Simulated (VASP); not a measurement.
# BaTiO3 in VASP: notebook

BaTiO3 is run at these levels: PBE+D3(BJ); tasks: single point.

Program: VASP 6.6.1. These are calculated values, not measurements. Logs are shortened: lines on timing, memory, paths and dates and some standing lists are left out, and cuts for length are marked.

### 1 The cell of the first run

The cell holds a slab with vacuum, 15 atoms: a = 5.655 Å, b = 5.655 Å, c = 16.722 Å, α = 90.00°, β = 90.00°, γ = 120.00°.

### 2 Single point, PBE+D3(BJ)

Input file INCAR:

```
PREC     = Accurate       # precision mode
ENCUT    = 520            # plane-wave cutoff, eV
EDIFF    = 1E-7           # SCF threshold, eV
ISMEAR   = -1             # smearing method
SIGMA    = 0.05           # smearing width, eV
LREAL    = Auto         
LASPH    = T              # aspherical terms in the spheres
NELM     = 60             # most SCF steps
ALGO     = Normal         # electronic algorithm
ISIF     = 2              # what is computed and relaxed
LWAVE    = F              # write WAVECAR
LCHARG   = F              # write CHGCAR
GGA      = PE             # functional
IVDW     = 12             # dispersion correction
NBANDS   = 73             # bands
```

Input file KPOINTS:

```
Automatic mesh
0
Gamma
  2 2 1
```

Input file POSCAR:

```
BaTiO3
1.0
    5.6546840000      0.0000000000      0.0000000000
   -2.8273420000      4.8971000000      0.0000000000
    0.0000000000      0.0000000000     16.7216630000
Ba Ti O
3 3 9
Direct
    0.0000000000      0.0000000000      0.0598026644
    0.6895396235      0.3280921362      0.1766510903
    0.3187311466      0.6806477303      0.3334058341
    0.3333299300      0.6666598599      0.1246765947
   -0.0008328807      0.0247901819      0.2606439324
    0.6773269577      0.3349329195      0.3996671862
    0.4971003247      0.9942006494      0.0657111676
    0.0058001900      0.5029098854      0.0657111676
    0.4971096955      0.5029098854      0.0657111676
    0.1814923681      0.3535766066      0.2000638334
    0.6990982304      0.8727205897      0.2084720880
    0.1964669704      0.8774172469      0.2179926721
    0.8233509082      0.6897960017      0.3661178915
    0.3491678233      0.1282595822      0.3685997021
    0.8966598585      0.2285638439      0.3495824548
```

Potentials or basis: VASP PAW PBE potentials, release 64 (Ba_sv, Ti_sv, O).

Launch:

```bash
$ cat potpaw_PBE.64/Ba_sv/POTCAR potpaw_PBE.64/Ti_sv/POTCAR potpaw_PBE.64/O/POTCAR > POTCAR
$ mpirun -np 1 vasp_std > vasp.out
```

OUTCAR:

```text
PREC = Accurate
   ENCUT = 520
   EDIFF = 1E-7
   ISMEAR = -1
   LREAL = Auto
   LASPH = T
   NELM = 60
   ISIF = 2
   GGA = PE
   IVDW = 12
 IVDW          = 12

 ion  position               nearest neighbor table
   1  0.000  0.000  0.060-   9 2.83   8 2.83   7 2.83   7 2.83   8 2.83   9 2.83  11 2.89  10 2.92
                            12 3.08   5 3.36   4 3.44   4 3.44   4 3.44   2 3.69   2 3.83   2 3.90
   2  0.690  0.328  0.177-   8 2.42   7 2.48   9 2.58  11 2.66  10 2.74  12 2.76  10 2.97  12 3.07
                            11 3.10   4 3.27  15 3.27   5 3.31   4 3.36   4 3.51   5 3.67   1 3.69
   3  0.319  0.681  0.333-  15 2.49  12 2.49  14 2.52  10 2.75  11 2.80  13 2.88  13 2.88  15 3.20
                            14 3.27   6 3.33   6 3.39   5 3.43   5 3.47   4 3.49   5 3.55   6 3.62
   4  0.333  0.667  0.125-   8 1.88   9 1.88   7 1.88  10 1.99  11 2.28  12 2.32   2 3.27   2 3.36
                             1 3.44   1 3.44   1 3.44   3 3.49   2 3.51
   5  0.999  0.025  0.261-  11 1.71  12 1.84  10 1.90  15 2.13  13 2.41   2 3.31   1 3.36   3 3.43
                             3 3.47   3 3.55   2 3.67   2 3.70
   6  0.677  0.335  0.400-  14 1.71  15 1.83  13 1.83   3 3.33   3 3.39   3 3.62   2 3.73
   7  0.497  0.994  0.066-   4 1.88   2 2.48   1 2.83   1 2.83
   8  0.006  0.503  0.066-   4 1.88   2 2.42   1 2.83   1 2.83
   9  0.497  0.503  0.066-   4 1.88   2 2.58   1 2.83   1 2.83
  10  0.181  0.354  0.200-   5 1.90   4 1.99   2 2.74   3 2.75   1 2.92   2 2.97
  11  0.699  0.873  0.208-   5 1.71   4 2.28   2 2.66   3 2.80   1 2.89   2 3.10
  12  0.196  0.877  0.218-   5 1.84   4 2.32   3 2.49   2 2.76   2 3.07   1 3.08
  13  0.823  0.690  0.366-   6 1.83   5 2.41   3 2.88   3 2.88
  14  0.349  0.128  0.369-   6 1.71   3 2.52   3 3.27
  15  0.897  0.229  0.350-   6 1.83   5 2.13   3 2.49   3 3.20   2 3.27

  LATTYP: Found a hexagonal cell.
 ALAT       =     5.6546840000
 C/A-ratio  =     2.9571348284

  Lattice vectors:

 A1 = (   5.6546840000,   0.0000000000,   0.0000000000)
 A2 = (  -2.8273420000,   4.8971000000,   0.0000000000)
 A3 = (   0.0000000000,   0.0000000000,  16.7216630000)

Analysis of symmetry for initial positions (statically):
=====================================================================
 Subroutine PRICEL returns:
 Original cell was already a primitive cell.

 Routine SETGRP: Setting up the symmetry group for a
 hexagonal supercell.

 Subroutine GETGRP returns: Found  1 space group operations
 (whereof  1 operations were pure point group operations)
 out of a pool of 24 trial point group operations.

[... 135 lines left out ...]
   EFERMI_NEDOS =   21; number of points for ismear=-14 and -15
   IALGO  =     38    algorithm
   IMIX   =      4    mixing-type and parameters
     AMIX     =   0.40;   BMIX     =  1.00
     AMIX_MAG =   1.60;   BMIX_MAG =  1.00
  volume/ion in A,a.u.               =      30.87       208.32
  Fermi-wavevector in a.u.,A,eV,Ry     =   1.043742  1.972386 14.822139  1.089396
  Thomas-Fermi vector in A             =   2.178464
   LORBIT       =      0    0 simple, 1 ext, 2 COOP (PROOUT), +10 PAW based schemes
   GGA     = PE    functional components
   LHFCALC =     F    Hartree Fock is set to
   AEXX    =    0.0000 exact exchange contribution
   IVDW    =    12    specifies the selected vdW correction
   LEPSILON=     F    determine dielectric tensor
   LRPA    =     F    only Hartree local field effects (RPA)
 non-spin polarized calculation
  energy-cutoff  :      520.00
  volume of cell :      463.05
 maximum number of plane-waves:     12472
   NGX = 21   NGY = 21   NGZ = 63

 number of electron     119.9999997 magnetization

 Free energy of the ion-electron system (eV)
  ---------------------------------------------------
  ext. energy  EPLUGINS =         0.00000000
  ---------------------------------------------------
  free energy    TOTEN  =      -112.98335892 eV

  energy without entropy =     -112.92733529  energy(sigma->0) =     -112.95534711

 E-fermi :  -0.1829     XC(G=0):  -5.6838

 val. band max:       -0.1994014363   @ k =   0.0000   0.0000   0.0000
 cond. band min:       0.1536615406   @ k =   0.5000   0.5000   0.0000
 fundamental gap:      0.3530629769
 Fermi energy:        -0.1829405091

 k-point     1 :       0.0000    0.0000    0.0000
  band No.  band energies     occupation
      1     -58.0072      2.00000
      2     -57.6973      2.00000
      3     -56.0706      2.00000
      4     -34.5286      2.00000
      5     -34.4056      2.00000
      6     -34.3327      2.00000
[... 289 lines left out ...]
     71       3.5647      0.00000
     72       3.6488      0.00000
 [bands above 72 left out]

------------------------ aborting loop because EDIFF is reached ----------------------------------------

 Edisp (eV)   -2.57489

 E8    (eV) :    -1.2026

  FORCE on cell =-STRESS in cart. coord.  units (eV):
  Direction    XX          YY          ZZ          XY          YZ          ZX
  --------------------------------------------------------------------------------------
  -------------------------------------------------------------------------------------
  Total       8.82333     9.37530     2.80701     3.17771     0.54245     2.01104
  in kB      30.52926    32.43912     9.71243    10.99506     1.87691     6.95834
  external pressure =       24.23 kB  Pullay stress =        0.00 kB

 VOLUME and BASIS-vectors are now :
 -----------------------------------------------------------------------------
  energy-cutoff  :      520.00
  volume of cell :      463.05
      direct lattice vectors                 reciprocal lattice vectors
     5.654684000  0.000000000  0.000000000     0.176844542  0.102101244  0.000000000
    -2.827342000  4.897100000  0.000000000     0.000000000  0.204202487  0.000000000
     0.000000000  0.000000000 16.721663000     0.000000000  0.000000000  0.059802664

 POSITION                                       TOTAL-FORCE (eV/Angst)
 -----------------------------------------------------------------------------------
      0.00000      0.00000      1.00000         0.244216      0.042455     -1.643527
      2.97150      1.60670      2.95390        -1.552809      0.842614      0.463838
     -0.12210      3.33320      5.57510         1.340716     -0.031722      0.135012
      0.00000      3.26470      2.08480         0.232429     -0.135202     -4.918074
      5.57988      0.12140      4.35840         2.022355      1.095799      1.411362
      2.88310      1.64020      6.68310         1.329985      2.112711     -0.764450
      0.00000      4.86870      1.09880         0.011399     -1.190062      1.024795
     -1.38910      2.46280      1.09880         1.411737      1.173280      0.966753
      1.38910      2.46280      1.09880        -1.140022      1.027042      1.212855
      0.02660      1.73150      3.34540         0.087908     -1.244624      2.246296
      1.48570      4.27380      3.48600        -0.945779     -1.410444     -0.413921
     -1.36980      4.29680      3.64520        -0.689426     -0.514934     -0.350188
      2.70550      3.37800      6.12210        -0.210699     -1.580571      0.153513
      1.61180      0.62810      6.16360        -1.020004      0.650564     -0.112287
      4.42410      1.11930      5.84560        -1.122005     -0.836908      0.588024
 -----------------------------------------------------------------------------------
    total drift:                               -0.006520      0.005570     -0.012977

  FREE ENERGIE OF THE ION-ELECTRON SYSTEM (eV)
  ---------------------------------------------------
  free  energy   TOTEN  =      -115.5582503057 eV

  energy  without entropy=     -115.5022266696  energy(sigma->0) =     -115.53023849
```

OSZICAR:

```text
N       E                     dE             d eps       ncg     rms          rms(c)
DAV:   1     0.146689398926E+04    0.14669E+04   -0.57979E+04   640   0.152E+03
DAV:   2     0.674438135041E+02   -0.13995E+04   -0.13625E+04   762   0.425E+02
DAV:   3    -0.133995983172E+03   -0.20144E+03   -0.20040E+03   806   0.170E+02
[... 28 lines left out ...]
DAV:  32    -0.112983358470E+03   -0.66686E-06   -0.68078E-07   536   0.190E-03    0.810E-04
DAV:  33    -0.112983358620E+03   -0.15036E-06   -0.63679E-08   464   0.105E-03    0.968E-04
DAV:  34    -0.112983358738E+03   -0.11844E-06   -0.44855E-08   400   0.735E-04    0.276E-04
DAV:  35    -0.112983358902E+03   -0.16319E-06   -0.49803E-08   456   0.536E-04    0.242E-04
DAV:  36    -0.112983358925E+03   -0.23108E-07   -0.74134E-09   400   0.373E-04
   1 F= -.11555825E+03 E0= -.11553024E+03  d E =-.560236E-01
```

Wall time 7.9 min (1 thread of Intel Xeon Platinum 8259CL at 2.50GHz (Skylake/Cascade Lake), shared host); peak memory 0.53 GiB.

Results:

```
Free energy                : -115.5583 eV
Largest force              : 4.925 eV/Å
Dispersion energy per atom : -0.172 eV
```

Forces on the atoms (eV/Å):
```
Ba   0.244  0.042 -1.644
Ba  -1.553  0.843  0.464
Ba   1.341 -0.032  0.135
Ti   0.232 -0.135 -4.918
Ti   2.022  1.096  1.411
Ti   1.330  2.113 -0.764
O    0.011 -1.190  1.025
O    1.412  1.173  0.967
O   -1.140  1.027  1.213
O    0.088 -1.245  2.246
O   -0.946 -1.410 -0.414
O   -0.689 -0.515 -0.350
O   -0.211 -1.581  0.154
O   -1.020  0.651 -0.112
O   -1.122 -0.837  0.588
```

Caveat: the k points lie up to 0.64 Å⁻¹ apart; spin-orbit coupling is left out, which moves the levels of the heavy elements; semilocal functionals often make such compounds metallic where correlation or magnetic order opens a gap, which also shifts bond lengths.

### 3 Single point, PBE+D3(BJ)

Input file INCAR:

```
PREC = Accurate ; ENCUT = 520
EDIFF = 1E-6 ; ISMEAR = -1
SIGMA = 0.05 ; LREAL = Auto
LASPH = T ; NELM = 100
ALGO = Normal ; ISIF = 2
LWAVE = F ; LCHARG = F
GGA = PE ; IVDW = 12
NBANDS = 73
```

Input file KPOINTS:

```
regular mesh
0
Gamma
  2 2 1
```

Input file POSCAR:

```
BaTiO3
1.0
    5.6546840000      0.0000000000      0.0000000000
   -2.8273420000      4.8971000000      0.0000000000
    0.0000000000      0.0000000000     16.7216630000
Ba Ti O
3 3 9
Direct
    0.0000000000      0.0000000000      0.0598026644
    0.7082822653      0.3295011333      0.1718967784
    0.3148539478      0.7039472341      0.3277724231
    0.3333299300      0.6666598599      0.1246765947
    0.0330129691      0.0519491127      0.2626592822
    0.7102508204      0.3611320986      0.3946078808
    0.4971003247      0.9942006494      0.0657111676
    0.0058001900      0.5029098854      0.0657111676
    0.4971096955      0.5029098854      0.0657111676
    0.1966841140      0.3630924425      0.2178192444
    0.6724590761      0.8389659186      0.2056195009
    0.1639452836      0.8646137510      0.2107146879
    0.7715623033      0.6777888955      0.3625596330
    0.3523288022      0.1564395254      0.3713386641
    0.8843814143      0.2230707970      0.3406539170
```

Potentials or basis: VASP PAW PBE potentials, release 64 (Ba_sv, Ti_sv, O).

Launch:

```bash
$ cat potpaw_PBE.64/Ba_sv/POTCAR potpaw_PBE.64/Ti_sv/POTCAR potpaw_PBE.64/O/POTCAR > POTCAR
$ mpirun -np 1 vasp_std > vasp.out
```

Run time: 6.4 min. Hardware: 1 thread of Intel Xeon Platinum 8259CL at 2.50GHz (Skylake/Cascade Lake), shared host; peak memory 0.53 GiB.

The run converged. Its results:

| Property | Result |
| --- | --- |
| Free energy | -114.8384 eV |
| Largest force | 4.942 eV/Å |
| Band gap on the k mesh | 0.05 eV, direct |
| Dispersion energy per atom | -0.173 eV |

Forces in eV/Å, atoms in the order of the input:
```
Ba   0.213 -0.254 -1.536
Ba  -2.590  0.292  1.533
Ba   2.150  0.409  1.031
Ti   1.682  0.796 -4.578
Ti  -1.879 -3.710  1.126
Ti  -2.599 -0.957  0.022
O   -0.147 -1.742  0.840
O    1.819  1.018  0.503
O   -1.520  0.667  1.329
O    0.220  1.191 -1.900
O    1.135  1.506  1.189
O    0.661 -0.152 -0.300
O    1.194  0.571 -0.079
O    0.284  0.501 -0.015
O   -0.620 -0.136  0.835
```

Levels at points of the mesh, in eV from the valence-band top:
```csv
k point,band 57,band 58,band 59,band 60,band 61,band 62,band 63,band 64
"(0.00, 0.00, 0.00)",-1.08,-0.24,-0.13,0.00,0.05,1.58,1.73,2.05
"(0.50, 0.00, 0.00)",-0.83,-0.66,-0.17,-0.13,0.44,1.49,1.69,2.08
"(0.00, 0.50, 0.00)",-0.79,-0.57,-0.21,-0.14,0.45,1.60,1.76,1.92
"(0.50, 0.50, 0.00)",-0.80,-0.52,-0.31,-0.14,0.42,1.41,1.88,2.13
```

Caveat: the k points lie up to 0.64 Å⁻¹ apart; spin-orbit coupling is left out, which moves the levels of the heavy elements.

### 4 Single point, PBE+D3(BJ)

Input file INCAR:

```
PREC = Accurate
ENCUT = 520
EDIFF = 1E-7
ISMEAR = -1
SIGMA = 0.05
LREAL = Auto
LASPH = T
NELM = 100
ALGO = Normal
ISIF = 2
LWAVE = F
LCHARG = F
GGA = PE
IVDW = 12
NBANDS = 73
```

KPOINTS is that of step 3.

Input file POSCAR:

```
BaTiO3
1.0
    5.6546840000      0.0000000000      0.0000000000
   -2.8273420000      4.8971000000      0.0000000000
    0.0000000000      0.0000000000     16.7216630000
Ba Ti O
3 3 9
Direct
    0.0000000000      0.0000000000      0.0598026644
    0.7000931075      0.3371383063      0.1706469028
    0.3382584953      0.7311265851      0.3247165070
    0.3333299300      0.6666598599      0.1246765947
    0.0071861983      0.0041861510      0.2733400380
    0.6792553282      0.3774478773      0.3912051092
    0.4971003247      0.9942006494      0.0657111676
    0.0058001900      0.5029098854      0.0657111676
    0.4971096955      0.5029098854      0.0657111676
    0.2168307654      0.3648690041      0.2196791073
    0.7113780251      0.8947336179      0.2190810806
    0.1635483829      0.8507688224      0.2065344816
    0.8471113440      0.7174041780      0.3562803532
    0.3284744697      0.2041208062      0.3702921175
    0.8121490399      0.1838639195      0.3551680237
```

Launch:

```bash
$ cat potpaw_PBE.64/Ba_sv/POTCAR potpaw_PBE.64/Ti_sv/POTCAR potpaw_PBE.64/O/POTCAR > POTCAR
$ mpirun -np 1 vasp_std > vasp.out
```

Wall time 7 min (1 thread of Intel Xeon Platinum 8259CL at 2.50GHz (Skylake/Cascade Lake), shared host); peak memory 0.53 GiB.

The run converged. Its results:

* Free energy: -115.5416 eV
* Largest force: 4.137 eV/Å
* Band gap on the k mesh: 0.09 eV, direct
* Dispersion energy per atom: -0.173 eV

Forces on the atoms (eV/Å):
```
Ba   0.305  0.056 -1.151
Ba  -1.739  0.062  1.893
Ba   1.202 -1.477  1.601
Ti   0.361 -0.486 -4.093
Ti   0.687  2.896 -1.548
Ti  -1.007 -0.386  1.016
O    0.178 -1.706  0.981
O    2.147  1.158  0.427
O   -1.387  1.058  1.336
O   -0.474 -0.707  0.194
O   -0.968 -0.996 -1.225
O   -0.421  0.265  0.610
O    0.173  0.036  0.143
O    0.086  0.037 -0.097
O    0.856  0.190 -0.090
```

Levels at points of the mesh, in eV from the valence-band top:
| k point | band 57 | band 58 | band 59 | band 60 | band 61 | band 62 | band 63 | band 64 |
| --- | --- | --- | --- | --- | --- | --- | --- | --- |
| (0.00, 0.00, 0.00) | -1.03 | -0.28 | -0.16 | 0.00 | 0.09 | 1.70 | 1.86 | 2.20 |
| (0.50, 0.00, 0.00) | -0.86 | -0.62 | -0.12 | -0.10 | 0.43 | 1.65 | 1.93 | 2.15 |
| (0.00, 0.50, 0.00) | -0.77 | -0.56 | -0.27 | -0.15 | 0.43 | 1.55 | 2.14 | 2.21 |
| (0.50, 0.50, 0.00) | -0.79 | -0.54 | -0.32 | -0.14 | 0.41 | 1.66 | 2.01 | 2.06 |

Caveat: the k points lie up to 0.64 Å⁻¹ apart; spin-orbit coupling is left out, which moves the levels of the heavy elements.

(Continued in part 2 of 2.)
